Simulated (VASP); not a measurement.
The system is Li3SeF.

```
CELL_PARAMETERS angstrom
3.99656 0.00000 0.00000
0.00000 3.99656 0.00000
0.00000 0.00000 3.99656
ATOMIC_POSITIONS crystal
Li 0.50000 0.00000 0.00000
Li 0.00000 0.50000 0.00000
Li 0.00000 0.00000 0.50000
Se 0.50000 0.50000 0.50000
F 0.00000 0.00000 0.00000
```

Base run:

```yaml
Program: VASP 6.6.1
Functional: r2SCAN
Potentials_or_basis: VASP PAW PBE potentials, release 64 (Li_sv, Se, F)
Cutoff: 520 eV
k_mesh: 6 × 6 × 6
Occupations: gaussian, width 0.02 eV
Spin: no spin polarisation
```

Its results: band gap on the k mesh 4.74 eV (least direct gap 4.81 eV).

**Question.** The run is repeated on the same cell with these changes: functional from r2SCAN to PBE. What comes out?

**Answer.** Band gap on the k mesh 3.76 eV (least direct gap 4.06 eV).

A k mesh can miss the band edges.

Timing: of two timed runs behind this (inputs of 5 atoms), the shorter needed 24 s of wall time and the longer 1.8 min, on one MPI rank of Intel Xeon Platinum 8259CL (Skylake/Cascade Lake). The hosts were shared with other jobs, which can slow a run.
